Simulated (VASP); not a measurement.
# Ni (Im-3m) in VASP: notebook, part 2 of 2

VASP 6.6.1. Earlier steps stand in the parts before.

## Step 3: Single point, PBE0, collinear spin, ferromagnetic start

POSCAR

```
Ni
1.0
   -1.4108540358      1.4108540358      1.4108540358
    1.4108540358     -1.4108540358      1.4108540358
    1.4108540358      1.4108540358     -1.4108540358
Ni
1
Direct
    0.0000000000      0.0000000000      0.0000000000
```

INCAR.step1

```
PREC = Accurate
ENCUT = 520
EDIFF = 1E-5
ISMEAR = -1
SIGMA = 0.05
LREAL = False
LASPH = True
NELM = 150
ALGO = Normal
ISIF = 2
LWAVE = True
LCHARG = False
ISPIN = 2
MAGMOM = 1
LORBIT = 11
LMAXMIX = 4
NBANDS = 15
GGA = PE
KPAR = 2
```

INCAR.step2

```
PREC = Accurate
ENCUT = 520
EDIFF = 1E-6
ISMEAR = -1
SIGMA = 0.05
LREAL = False
LASPH = True
NELM = 150
ALGO = Normal
ISIF = 2
LWAVE = False
LCHARG = False
ISPIN = 2
MAGMOM = 1
LORBIT = 11
LMAXMIX = 4
GGA = PE
LHFCALC = True
AEXX = 0.25
PRECFOCK = Normal
NBANDS = 15
ISTART = 1
KPAR = 2
```

KPOINTS

```
Automatic mesh
0
Gamma
  8 8 8
```

Potentials or basis: VASP PAW PBE potentials, release 64 (Ni).

Command:

```
$ cat potpaw_PBE.64/Ni/POTCAR > POTCAR
$ cp INCAR.step1 INCAR
$ mpirun -np 2 vasp_std > vasp.out
$ cp INCAR.step2 INCAR
$ mpirun -np 2 vasp_std > vasp.out
```

OUTCAR:

```text
PREC = Accurate
   ENCUT = 520
   EDIFF = 1E-6
   ISMEAR = -1
   LREAL = False
   LASPH = True
   NELM = 150
   ISIF = 2
   ISPIN = 2
   LORBIT = 11
   GGA = PE
   LHFCALC = True
   AEXX = 0.25
   PRECFOCK = Normal
   ISTART = 1

 ion  position               nearest neighbor table
   1  0.000  0.000  0.000-

  LATTYP: Found a body centered cubic cell.
 ALAT       =     2.8217080716

  Lattice vectors:

 A1 = (  -1.4108540358,   1.4108540358,   1.4108540358)
 A2 = (   1.4108540358,  -1.4108540358,   1.4108540358)
 A3 = (   1.4108540358,   1.4108540358,  -1.4108540358)

Analysis of symmetry for initial positions (statically):
=====================================================================
 Subroutine PRICEL returns:
 Original cell was already a primitive cell.

 Routine SETGRP: Setting up the symmetry group for a
 body centered cubic supercell.

 Subroutine GETGRP returns: Found 48 space group operations
 (whereof 48 operations were pure point group operations)
 out of a pool of 48 trial point group operations.

The static configuration has the point symmetry O_h .

Analysis of symmetry for dynamics (positions and initial velocities):
=====================================================================
 Subroutine PRICEL returns:
 Original cell was already a primitive cell.

 Routine SETGRP: Setting up the symmetry group for a
 body centered cubic supercell.

 Subroutine GETGRP returns: Found 48 space group operations
 (whereof 48 operations were pure point group operations)
 out of a pool of 48 trial point group operations.

The dynamic configuration has the point symmetry O_h .

Analysis of structural, dynamic, and magnetic symmetry:
=====================================================================
 Subroutine PRICEL returns:
 Original cell was already a primitive cell.

 Routine SETGRP: Setting up the symmetry group for a
 body centered cubic supercell.

 Subroutine GETGRP returns: Found 48 space group operations
 (whereof 48 operations were pure point group operations)
 out of a pool of 48 trial point group operations.

The overall configuration has the point symmetry O_h .

 Subroutine INISYM returns: Found 48 space group operations
 (whereof 48 operations are pure point group operations),
 and found     1 'primitive' translations

----------------------------------------------------------------------------------------

                                     Primitive cell

  volume of cell :      11.2333

  direct lattice vectors                    reciprocal lattice vectors
    -1.410854036  1.410854036  1.410854036     0.000000000  0.354395272  0.354395272
     1.410854036 -1.410854036  1.410854036     0.354395272  0.000000000  0.354395272
     1.410854036  1.410854036 -1.410854036     0.354395272  0.354395272  0.000000000

  length of vectors
     2.443670872  2.443670872  2.443670872     0.501190600  0.501190600  0.501190600

  position of ions in fractional coordinates (direct lattice)
     0.000000000  0.000000000  0.000000000

  ion indices of the primitive-cell ions
   primitive index   ion index
                 1           1

----------------------------------------------------------------------------------------

 KPOINTS: Automatic mesh

Automatic generation of k-mesh.
 Grid dimensions read from file:
[... 81 lines left out ...]
   EFERMI_NEDOS =   21; number of points for ismear=-14 and -15
   IALGO  =     38    algorithm
   IMIX   =      1    mixing-type and parameters
     AMIX     =   0.40;   BMIX     =  1.00
     AMIX_MAG =   1.60;   BMIX_MAG =  1.00
  volume/ion in A,a.u.               =      11.23        75.81
  Fermi-wavevector in a.u.,A,eV,Ry     =   1.574851  2.976036 33.744558  2.480155
  Thomas-Fermi vector in A             =   2.675923
   LORBIT       =     11    0 simple, 1 ext, 2 COOP (PROOUT), +10 PAW based schemes
   GGA     = PE    functional components
   LHFCALC =     T    Hartree Fock is set to
   PRECFOCK=normal    Normal, Fast or Accurate (Low or Medium for compatibility)
   ENCUT4O =  -1.0   cutoff for four orbital integrals eV
   NKREDX  =     1    reduce k-point grid by
   NKREDY  =     1    reduce k-point grid by
   NKREDZ  =     1    reduce k-point grid by
   AEXX    =    0.2500 exact exchange contribution
   HFSCREEN=    0.0000 screening length (either q_TF or 0.3 A-1)
   HFSCREENC=   0.0000 screening length for correlation (either q_TF or 0.3 A-1)
   ENCUTFOCK=  -1.0 apply spherical cutoff to Coloumb kernel
   IVDW    =     0    specifies the selected vdW correction
   LEPSILON=     F    determine dielectric tensor
   LRPA    =     F    only Hartree local field effects (RPA)
 spin polarized calculation
  energy-cutoff  :      520.00
  volume of cell :       11.23
 maximum number of plane-waves:       321
  NGX = 14; NGY = 14; NGZ = 14

 number of electron       9.9999984 magnetization       0.6321746

 Free energy of the ion-electron system (eV)
  ---------------------------------------------------
  ext. energy  EPLUGINS =         0.00000000
  ---------------------------------------------------
  free energy    TOTEN  =        -6.79566321 eV

  energy without entropy =       -6.79406593  energy(sigma->0) =       -6.79486457

 E-fermi :   8.4113     XC(G=0): -10.1832

 val. band max:        8.1140710724   @ k =  -0.2500   0.2500   0.2500
 cond. band min:       8.4367947695   @ k =  -0.2500   0.3750   0.1250
 fundamental gap:      0.3227236972
 Fermi energy:         8.4113128249

 spin component 1

 k-point     1 :       0.0000    0.0000    0.0000
  band No.  band energies     occupation
      1      -1.3024      1.00000
      2       4.1464      1.00000
      3       4.1464      1.00000
      4       4.1464      1.00000
      5       5.7960      1.00000
      6       5.7960      1.00000
      7      36.5142      0.00000
      8      36.5142      0.00000
      9      36.5142      0.00000
     10      41.3553      0.00000
     11      41.3553      0.00000
     12      42.5314      0.00000
     13      42.5314      0.00000
     14      42.5315      0.00000
[... 403 lines left out ...]
      4       5.0750      1.00000
      5       5.9478      1.00000
      6      11.0102      0.00000
      7      21.3018      0.00000
      8      24.4785      0.00000
      9      27.6617      0.00000
     10      31.2139      0.00000
     11      40.9326      0.00000
     12      43.5831      0.00000
     13      46.2105      0.00000
     14      51.7388      0.00000
     15      55.9827      0.00000

 [... further k-points ...]

 spin component 2

 k-point     1 :       0.0000    0.0000    0.0000
  band No.  band energies     occupation
      1      -1.7651      1.00000
      2       6.3714      1.00000
      3       6.3714      1.00000
      4       6.4167      1.00000
      5       6.4167      1.00000
      6       6.4167      1.00000
      7      36.0821      0.00000
      8      36.0822      0.00000
      9      36.0822      0.00000
     10      41.0629      0.00000
     11      41.0629      0.00000
     12      42.6027      0.00000
     13      42.6027      0.00000
     14      42.6027      0.00000
[... 403 lines left out ...]
      4       7.4378      1.00000
      5       9.8173      0.00000
      6      11.0611      0.00000
      7      21.4462      0.00000
      8      24.5852      0.00000
      9      27.4677      0.00000
     10      31.0617      0.00000
     11      40.8699      0.00000
     12      43.5865      0.00000
     13      46.1102      0.00000
     14      51.6239      0.00000
     15      55.9104      0.00000

 [... further k-points ...]

------------------------ aborting loop because EDIFF is reached ----------------------------------------

  FORCE on cell =-STRESS in cart. coord.  units (eV):
  Direction    XX          YY          ZZ          XY          YZ          ZX
  --------------------------------------------------------------------------------------
  -------------------------------------------------------------------------------------
  Total       -0.5043887     -0.5043887     -0.5043887      0.0000000     -0.0000000      0.0000000
  in kB      -71.9398812    -71.9398812    -71.9398812      0.0000000     -0.0000000      0.0000000
  external PRESSURE =     -71.9398812 kB  Pullay stress =       0.0000000 kB

 VOLUME and BASIS-vectors are now :
 -----------------------------------------------------------------------------
  energy-cutoff  :      520.00
  volume of cell :       11.23
      direct lattice vectors                 reciprocal lattice vectors
    -1.410854036  1.410854036  1.410854036     0.000000000  0.354395272  0.354395272
     1.410854036 -1.410854036  1.410854036     0.354395272  0.000000000  0.354395272
     1.410854036  1.410854036 -1.410854036     0.354395272  0.354395272  0.000000000

 POSITION                                       TOTAL-FORCE (eV/Angst)
 -----------------------------------------------------------------------------------
      0.00000      0.00000      0.00000         0.000000      0.000000      0.000000
 -----------------------------------------------------------------------------------
    total drift:                                0.000000     -0.000000      0.000000

  FREE ENERGIE OF THE ION-ELECTRON SYSTEM (eV)
  ---------------------------------------------------
  free  energy   TOTEN  =        -6.7956632091 eV

  energy  without entropy=       -6.7940659297  energy(sigma->0) =       -6.79486457

 total charge

# of ion       s       p       d       tot
------------------------------------------
    1        0.472   0.427   8.419   9.317

 magnetization (x)

# of ion       s       p       d       tot
------------------------------------------
    1       -0.032  -0.067   0.775   0.676
```

Run time: 21 min. Hardware: 2 MPI ranks of Intel Xeon Platinum 8488C (Sapphire Rapids), shared host; peak memory 0.13 GiB.

Results:

```yaml
Free_energy: -6.7957 eV
Pressure: -7.2 GPa
Net_moment: 0.63 μB per cell
Site_moments: Ni +0.68 μB
Valence_electrons_inside_the_program's_atomic_spheres: Ni 9.32
```

Caveat: the k points lie up to 0.39 Å⁻¹ apart; the PAW data sets were made with another functional, which shifts forces and pressure a little.

## Step 4: Single point, HSE06, collinear spin, ferromagnetic start

This run uses another cell than the first one, of 11.02 Å³/atom.

POSCAR

```
Ni
1.0
   -1.4019243406      1.4019243406      1.4019243406
    1.4019243406     -1.4019243406      1.4019243406
    1.4019243406      1.4019243406     -1.4019243406
Ni
1
Direct
    0.0000000000      0.0000000000      0.0000000000
```

INCAR.step1

```
SYSTEM = Ni
ALGO = Normal
EDIFF = 1E-5
ENCUT = 520
GGA = PE
ISIF = 2
ISMEAR = -1
ISPIN = 2
LASPH = .True.
LMAXMIX = 4
LORBIT = 11
LREAL = .False.
LWAVE = .True.
MAGMOM = 1
NBANDS = 15
NELM = 150
PREC = Accurate
SIGMA = 0.05
```

INCAR.step2

```
SYSTEM = Ni
ALGO = Normal
EDIFF = 1E-6
ENCUT = 520
GGA = PE
HFSCREEN = 0.2079
ISIF = 2
ISMEAR = -1
ISPIN = 2
ISTART = 1
LASPH = .True.
LCHARG = .True.
LELF = .True.
LHFCALC = .True.
LMAXMIX = 4
LORBIT = 11
LREAL = .False.
LVHAR = .True.
LWAVE = .False.
MAGMOM = 1
NBANDS = 15
NELM = 150
PREC = Accurate
PRECFOCK = Normal
SIGMA = 0.05
```

KPOINTS

```
k-points
0
Gamma
  8 8 8
  0 0 0
```

Command:

```
$ cat potpaw_PBE.64/Ni/POTCAR > POTCAR
$ cp INCAR.step1 INCAR
$ mpirun -np 1 vasp_std > vasp.out
$ cp INCAR.step2 INCAR
$ mpirun -np 1 vasp_std > vasp.out
```

Wall time 40 min (1 thread of AMD EPYC 9R45 (Zen 5), shared host); peak memory 0.21 GiB.

The run converged. Its results:

```yaml
Free_energy: -6.2393 eV
Pressure: -0.8 GPa
Net_moment: 0.78 μB per cell
Site_moments: Ni +0.81 μB
Valence_electrons_inside_the_program's_atomic_spheres: Ni 9.34
```

Levels at points of the mesh, in eV from the Fermi level:
Spin up:
```csv
k point,band 1,band 2,band 3,band 4,band 5,band 6,band 7,band 8,band 9,band 10
"(0.00, 0.00, 0.00)",-9.51,-4.10,-4.10,-4.10,-2.48,-2.48,27.90,27.90,27.90,32.86
"(0.50, 0.00, 0.00)",-6.08,-5.00,-2.59,-2.25,-1.69,0.77,7.20,20.50,21.59,25.23
"(0.50, 0.50, 0.50)",-5.74,-5.74,-1.98,-1.98,-1.98,11.00,11.00,11.00,16.87,16.87
```
Spin down:
| k point | band 1 | band 2 | band 3 | band 4 | band 5 | band 6 | band 7 | band 8 | band 9 | band 10 |
| --- | --- | --- | --- | --- | --- | --- | --- | --- | --- | --- |
| (0.00, 0.00, 0.00) | -9.86 | -1.69 | -1.69 | -1.48 | -1.48 | -1.48 | 27.52 | 27.52 | 27.52 | 32.61 |
| (0.50, 0.00, 0.00) | -5.04 | -2.72 | -1.40 | -1.12 | 0.30 | 1.93 | 8.20 | 20.19 | 21.56 | 25.66 |
| (0.50, 0.50, 0.50) | -5.26 | -5.26 | 1.69 | 1.69 | 1.69 | 10.80 | 10.80 | 10.80 | 16.88 | 16.88 |

Caveat: the k points lie up to 0.40 Å⁻¹ apart; the PAW data sets were made with another functional, which shifts forces and pressure a little.

## Step 5: Single point, PBE0, collinear spin, ferromagnetic start

This run uses another cell than the first one, of 11.02 Å³/atom.

POSCAR is that of step 4.

INCAR.step1

```
SYSTEM = Ni
ALGO     = Normal         ! electronic algorithm
EDIFF    = 1E-5           ! SCF threshold, eV
ENCUT    = 520            ! plane-wave cutoff, eV
GGA      = PE             ! functional
ISIF     = 2              ! what is computed and relaxed
ISMEAR   = -1             ! smearing method
ISPIN    = 2              ! spin polarisation
LASPH    = .True.         ! aspherical terms in the spheres
LMAXMIX  = 4              ! l up to which the mixer works
LORBIT   = 11             ! projections on sites
LREAL    = .False.        ! projectors in reciprocal space
LWAVE    = .True.         ! write WAVECAR
MAGMOM   = 1              ! initial moments
NBANDS   = 15             ! bands
NELM     = 150            ! most SCF steps
PREC     = Accurate       ! precision mode
SIGMA    = 0.05           ! smearing width, eV
```

INCAR.step2

```
SYSTEM = Ni
AEXX     = 0.25           ! exact-exchange fraction
ALGO     = Normal         ! electronic algorithm
EDIFF    = 1E-6           ! SCF threshold, eV
ENCUT    = 520            ! plane-wave cutoff, eV
GGA      = PE             ! functional
ISIF     = 2              ! what is computed and relaxed
ISMEAR   = -1             ! smearing method
ISPIN    = 2              ! spin polarisation
ISTART   = 1            
LASPH    = .True.         ! aspherical terms in the spheres
LCHARG   = .True.         ! write CHGCAR
LELF     = .True.         ! ELF
LHFCALC  = .True.         ! exact exchange
LMAXMIX  = 4              ! l up to which the mixer works
LORBIT   = 11             ! projections on sites
LREAL    = .False.        ! projectors in reciprocal space
LVHAR    = .True.       
LWAVE    = .False.        ! write WAVECAR
MAGMOM   = 1              ! initial moments
NBANDS   = 15             ! bands
NELM     = 150            ! most SCF steps
PREC     = Accurate       ! precision mode
PRECFOCK = Normal       
SIGMA    = 0.05           ! smearing width, eV
```

KPOINTS is that of step 4.

Command:

```
$ cat potpaw_PBE.64/Ni/POTCAR > POTCAR
$ cp INCAR.step1 INCAR
$ mpirun -np 1 vasp_std > vasp.out
$ cp INCAR.step2 INCAR
$ mpirun -np 1 vasp_std > vasp.out
```

Wall time 36 min (1 thread of AMD EPYC 9R45 (Zen 5), shared host); peak memory 0.11 GiB.

It converged, with:

- Free energy: -6.8032 eV
- Pressure: -4.0 GPa
- Net moment: 0.63 μB per cell
- Site moments: Ni +0.67 μB
- Valence electrons inside the program's atomic spheres: Ni 9.35

Levels at points of the mesh, in eV from the Fermi level:
Spin up:
| k point | band 1 | band 2 | band 3 | band 4 | band 5 | band 6 | band 7 | band 8 | band 9 | band 10 |
| --- | --- | --- | --- | --- | --- | --- | --- | --- | --- | --- |
| (0.00, 0.00, 0.00) | -9.88 | -4.33 | -4.33 | -4.33 | -2.65 | -2.65 | 28.29 | 28.29 | 28.29 | 33.26 |
| (0.50, 0.00, 0.00) | -6.36 | -5.25 | -2.78 | -2.35 | -1.85 | 1.13 | 7.73 | 20.89 | 22.04 | 25.70 |
| (0.50, 0.50, 0.50) | -5.99 | -5.99 | -2.18 | -2.18 | -2.18 | 11.44 | 11.44 | 11.44 | 17.38 | 17.38 |
Spin down:
| k point | band 1 | band 2 | band 3 | band 4 | band 5 | band 6 | band 7 | band 8 | band 9 | band 10 |
| --- | --- | --- | --- | --- | --- | --- | --- | --- | --- | --- |
| (0.00, 0.00, 0.00) | -10.33 | -2.08 | -2.08 | -2.08 | -2.08 | -2.08 | 27.87 | 27.87 | 27.87 | 32.98 |
| (0.50, 0.00, 0.00) | -5.50 | -3.25 | -1.76 | -1.56 | 0.50 | 2.13 | 8.53 | 20.55 | 21.93 | 26.02 |
| (0.50, 0.50, 0.50) | -5.67 | -5.67 | 1.98 | 1.98 | 1.98 | 11.17 | 11.17 | 11.17 | 17.27 | 17.27 |

Caveat: the k points lie up to 0.40 Å⁻¹ apart; the PAW data sets were made with another functional, which shifts forces and pressure a little.

## Step 6: The runs side by side

```csv
level,cell,screening parameter,gap on the mesh (eV),pressure (GPa),moment (μB)
HSE06,"a = 2.444 Å, angles 109.5°, 1 atom",0.2079 1/Å,none,-4.2,0.78
PBE0,"a = 2.444 Å, angles 109.5°, 1 atom",-,none,-7.2,0.63
HSE06,"a = 2.428 Å, angles 109.5°, 1 atom",0.2079 1/Å,none,-0.8,0.78
PBE0,"a = 2.428 Å, angles 109.5°, 1 atom",-,none,-4.0,0.63
```

Alike in all rows: task single point; potentials or basis VASP PAW PBE potentials, release 64 (Ni); spin collinear, ferromagnetic start; k mesh 8 × 8 × 8; cutoff (eV) 520; smearing fermi-dirac 0.05 eV.

Caveats: all runs use coarse meshes; the PAW data sets were made with another functional, which shifts forces and pressure a little.

Absolute energies hang on the potentials; compare differences alone.

The gap in the log of VASP goes by the Fermi energy; the results here count the filled bands.